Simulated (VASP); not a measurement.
Set up this calculation in VASP 6.6.1, as the native input.

| Quantity | Value |
| --- | --- |
| Task | single point |
| Functional | PBE |
| Potentials or basis | VASP PAW PBE potentials, release 64 (Zn, S) |
| Cutoff | 500 eV |
| k mesh | 8 × 8 × 8 |
| Occupations | gaussian, width 0.1 eV |
| Spin | no spin polarisation |
| Dipole correction | no |
| Further INCAR settings | ALGO = Normal; EDIFF = 1e-06; NBANDS = 35 |

The structure of Zn4S lies in POSCAR:

```
Zn4S
1.0
    4.4950031808      0.0000000000      0.0000000000
    0.0000000000      4.4950031808      0.0000000000
    0.0000000000      0.0000000000      4.4950031808
Zn S
4 1
Direct
    0.2968755851      0.2968755851      0.2968755851
    0.7031244149      0.7031244149      0.2968755851
    0.7031244149      0.2968755851      0.7031244149
    0.2968755851      0.7031244149      0.7031244149
    0.0000000000      0.0000000000      0.0000000000
```

One way to write it, as run:

INCAR

```
SYSTEM = Zn4S
PREC = Accurate
ENCUT = 500
EDIFF = 1E-6
ISMEAR = 0
SIGMA = 0.1
LREAL = .FALSE.
LASPH = .TRUE.
NELM = 120
ALGO = Normal
ISIF = 2
LWAVE = .FALSE.
LCHARG = .FALSE.
GGA = PE
NBANDS = 35
GGA_COMPAT = .FALSE.
```

KPOINTS

```
Automatic mesh
0
G
  8 8 8
  0 0 0
```

Potentials or basis: VASP PAW PBE potentials, release 64 (Zn, S).

The run is started by

```console
$ cat potpaw_PBE.64/Zn/POTCAR potpaw_PBE.64/S/POTCAR > POTCAR
$ mpirun -np 1 vasp_std > vasp.out
```

It gave:

* Pressure: 0.3 GPa
* Band gap on the k mesh: zero (bands 27 and 28 overlap by 3.99 eV)

Run time: 110 s on 1 thread of Intel Xeon 8481C, on a shared host, peak memory 0.25 GiB.
